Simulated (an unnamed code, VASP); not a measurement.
## CsBr: VASP beside the unnamed code

File POSCAR:

```
CsBr
1.0
    0.0000000000      3.6569615781      3.6569615781
    3.6569615781      0.0000000000      3.6569615781
    3.6569615781      3.6569615781      0.0000000000
Cs Br
1 1
Direct
    0.0000000000      0.0000000000      0.0000000000
    0.5000000000      0.5000000000      0.5000000000
```

Contents of INCAR.step1:

```
SYSTEM = CsBr
PREC     = Accurate       ! precision mode
ENCUT    = 550            ! plane-wave cutoff, eV
ISMEAR   = 0              ! smearing method
SIGMA    = 0.01           ! smearing width, eV
LREAL    = .FALSE.        ! projectors in reciprocal space
LASPH    = .TRUE.         ! aspherical terms in the spheres
NELM     = 120            ! most SCF steps
NBANDS   = 15             ! bands
GGA      = PE             ! functional
ALGO     = Normal         ! electronic algorithm
EDIFF    = 1E-5           ! SCF threshold, eV
LWAVE    = .TRUE.         ! write WAVECAR
LCHARG   = .FALSE.        ! write CHGCAR
GGA_COMPAT= .FALSE.
```

The input INCAR.step2:

```
SYSTEM = CsBr
PREC     = Accurate       ! precision mode
ENCUT    = 550            ! plane-wave cutoff, eV
EDIFF    = 1E-6           ! SCF threshold, eV
ISMEAR   = 0              ! smearing method
SIGMA    = 0.01           ! smearing width, eV
LREAL    = .FALSE.        ! projectors in reciprocal space
LASPH    = .TRUE.         ! aspherical terms in the spheres
NELM     = 120            ! most SCF steps
ALGO     = Normal         ! electronic algorithm
ISIF     = 2              ! what is computed and relaxed
LWAVE    = .FALSE.        ! write WAVECAR
LCHARG   = .FALSE.        ! write CHGCAR
METAGGA  = R2SCAN         ! meta-GGA
LMIXTAU  = .TRUE.       
NBANDS   = 15             ! bands
ISTART   = 1            
GGA_COMPAT= .FALSE.
```

KPOINTS

```
Automatic mesh
0
G
  6 6 6
  0 0 0
```

Input for the unnamed code:

```yaml
crystal:
  lattice:
    - [0.0, 3.6569615781, 3.6569615781]
    - [3.6569615781, 0.0, 3.6569615781]
    - [3.6569615781, 3.6569615781, 0.0]
  atoms:
    - { symbol: Cs, position: [0.0, 0.0, 0.0] }
    - { symbol: Br, position: [0.5, 0.5, 0.5] }
kpoints:
  mp_grid: { grid: [6, 6, 6] }
  band_path:
    path:
      - [0.0, 0.0, 0.0]
      - [0.5, 0.0, 0.5]
      - [0.625, 0.25, 0.625]
      - [0.375, 0.375, 0.75]
      - [0.5, 0.5, 0.5]
      - [0.5, 0.25, 0.75]
    npoints: 1
hamiltonian:
  xc: r2scan
scf:
  occupations: { method: fixed }
  n_extra_bands: 4
output:
  forces: true
  stress: true
  eigenvalues: true
```

Alike in both runs: task single point; functional r2SCAN; k mesh 6 × 6 × 6; no spin polarisation.

|  | VASP | unnamed code |
| --- | --- | --- |
| version | VASP 6.6.1 | unnamed code |
| potentials or method | VASP PAW PBE potentials, release 64 (Cs_sv, Br) | plane waves, PAW |
| plane-wave cutoff (eV) | 550 | 500 |
| occupations | gaussian, width 0.01 eV | fixed |
| valence electrons in the cell | 16 | 16 |

The unnamed code gave:

```
gap on the k mesh at the Fermi level (eV) : 4.91
pressure (GPa)                            : 0.0
```

**Question.** Which values does VASP return?

**Answer.** gap on the k mesh at the Fermi level (eV): 4.89; pressure (GPa): 0.0.

VASP's potentials were made for PBE, not for r2SCAN.

Neither program's run includes spin-orbit coupling.

Cost of the runs:

|  | VASP | unnamed code |
| --- | --- | --- |
| wall time | not given | 10 s |
| run on | 1 core | 2 threads |
| processor | Intel Xeon 8259CL | not recorded |
| launch command | `mpirun -np 1 vasp_std > vasp.out` | `dft run input.yaml --threads 2 --pin off --max-ram 2211MiB --backend cpu --events-out ev --progress --plain --runs-dir out` |

Each run was timed once on a shared host, so it is rough. A run may also have computed things that aren't shown. The unnamed code was a development build. These times show the scale of the cost.
